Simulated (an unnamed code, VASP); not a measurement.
One calculation of Ta2N, two programs

```
Ta N
1.0
     3.05859    0.00000    0.00000
    -1.52930    2.64882    0.00000
     0.00000    0.00000    4.41355
Ta N
2 1
Direct
  0.66667 0.33333 0.74669
  0.33333 0.66667 0.25331
  0.00000 0.00000 0.00000
```

Alike in both runs: task single point; functional LDA; k mesh 18 × 18 × 10; occupations gaussian, width 0.15 eV; no spin polarisation.

```csv
,VASP,unnamed code
version,VASP 6.6.1,unnamed code
potentials or method,"VASP PAW LDA potentials, release 64 (Ta_pv, N)","scalar-relativistic, plane waves, PAW"
plane-wave cutoff (eV),520,520
valence electrons in the cell,27,31
```

VASP gave:

* gap on the k mesh at the Fermi level (eV): none
* rms of the force components (eV/Å): 0.009

Task: Which values does the unnamed code return?

Result: gap on the k mesh at the Fermi level (eV): none; rms of the force components (eV/Å): 0.024.

The unnamed code warns that its potentials were made for another functional, while VASP's fit it. LDA's correlation is that of Perdew and Zunger in VASP and of Perdew and Wang (1992) in the unnamed code. Atom by atom the forces differ by 0.033 eV/Å (rms over components). A gap of «none» marks a metal or a gap that the smearing closes. VASP's potentials hold 27 valence electrons a cell and the unnamed code's 31, so a difference there can come from the potentials and not from the codes.

Spin-orbit coupling is off throughout.

How long it took:

|  | VASP | unnamed code |
| --- | --- | --- |
| wall time | not given | 13 s |
| run on | 1 core | 2 threads |
| processor | Intel Xeon Platinum 8259CL (Skylake/Cascade Lake) | Arm Neoverse N1 |
| launch command | `mpirun -np 1 vasp_std > vasp.out` | `dft run input.yaml --threads 2 --pin off --max-ram 4096MiB --backend cpu --events-out ev --progress --plain --runs-dir out` |

Each run was timed once on a host shared with other jobs, which can slow it. A run may also have computed things that aren't shown. The unnamed code was a development build.
